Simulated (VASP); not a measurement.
Set up this calculation in VASP 6.6.1, as the native input.

- Task: single point
- Functional: PBEsol
- Potentials or basis: VASP PAW PBE potentials, release 64 (Ag)
- Cutoff: 400 eV
- k mesh: 1 × 1 × 1
- Occupations: gaussian, width 0.005 eV
- Spin: collinear spin
- Starting moments: [0.5] μB
- Dipole correction: no
- Further INCAR settings: ALGO = Normal; EDIFF = 1e-06; NBANDS = 16; NELMDL = -8

The structure of Ag lies in POSCAR:

```
Ag
1.0
   10.5000000000      0.0000000000      0.0000000000
    0.0000000000     11.0000000000      0.0000000000
    0.0000000000      0.0000000000     11.5000000000
Ag
1
Direct
    0.5000000000      0.5045454500      0.5000000000
```

These files were run (other wordings do the same):

INCAR

```
SYSTEM = Ag
PREC     = Accurate       ! precision mode
ENCUT    = 400            ! plane-wave cutoff, eV
EDIFF    = 1E-6           ! SCF threshold, eV
ISMEAR   = 0              ! smearing method
SIGMA    = 0.005          ! smearing width, eV
LREAL    = .FALSE.        ! projectors in reciprocal space
LASPH    = .TRUE.         ! aspherical terms in the spheres
NELM     = 200            ! most SCF steps
ALGO     = Normal         ! electronic algorithm
ISIF     = 2              ! what is computed and relaxed
LWAVE    = .FALSE.        ! write WAVECAR
LCHARG   = .FALSE.        ! write CHGCAR
ISPIN    = 2              ! spin polarisation
MAGMOM   = 0.5            ! initial moments
LORBIT   = 11             ! projections on sites
LMAXMIX  = 4              ! l up to which the mixer works
GGA      = PS             ! functional
NBANDS   = 16             ! bands
GGA_COMPAT= .FALSE.      
NELMDL   = -8
```

KPOINTS

```
regular mesh
0
G
  1 1 1
  0 0 0
```

Potentials or basis: VASP PAW PBE potentials, release 64 (Ag).

The run is started by

```sh
$ cat potpaw_PBE.64/Ag/POTCAR > POTCAR
$ mpirun -np 1 vasp_gam > vasp.out
```

It gave:

The gap between the frontier levels is 0.87 eV. The net moment is 1.00 μB per cell. The site moments are Ag +0.34 μB and the valence electrons inside the program's atomic spheres are Ag 9.71.

It took 2.6 min on 1 thread of Intel(R) Xeon(R) Processor (Emerald Rapids), with other jobs on the host, peak memory 1 GiB.
